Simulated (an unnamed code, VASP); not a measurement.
## KBr: VASP beside the unnamed code

```xyz
2
Lattice="-0.0009 3.4055 3.5043 3.4055 -0.0009 3.5043 3.4089 3.4089 -0.0042" Properties=species:S:1:pos:R:3 pbc="T T T"
K     0.0219   -0.0219    0.0000
Br    3.3848    3.4287    3.5022
```

Alike in both runs: task single point; functional PBE; k mesh 6 × 6 × 6; occupations gaussian, width 0.02 eV; no spin polarisation.

|  | VASP | unnamed code |
| --- | --- | --- |
| version | VASP 6.6.1 | unnamed code |
| potentials or method | VASP PAW PBE potentials, release 64 (K_sv, Br) | scalar-relativistic, plane waves, PAW |
| plane-wave cutoff (eV) | 500 | 420 |
| valence electrons in the cell | 16 | 16 |

|  | VASP | unnamed code | unnamed code less VASP |
| --- | --- | --- | --- |
| gap on the k mesh at the Fermi level (eV) | 4.12 | 4.12 | +0.001 |
| least direct gap on the mesh (eV) | 4.12 | 4.12 | +0.001 |
| pressure (GPa) | -0.8 | -0.8 | -0.02 |
| traceless stress, the component that is largest in VASP (GPa) | -0.30 | -0.29 | +0.005 |
| rms of the force components (eV/Å) | 0.028 | 0.027 | -0.0004 |

Atom by atom the forces differ by 0.000 eV/Å (rms over components).
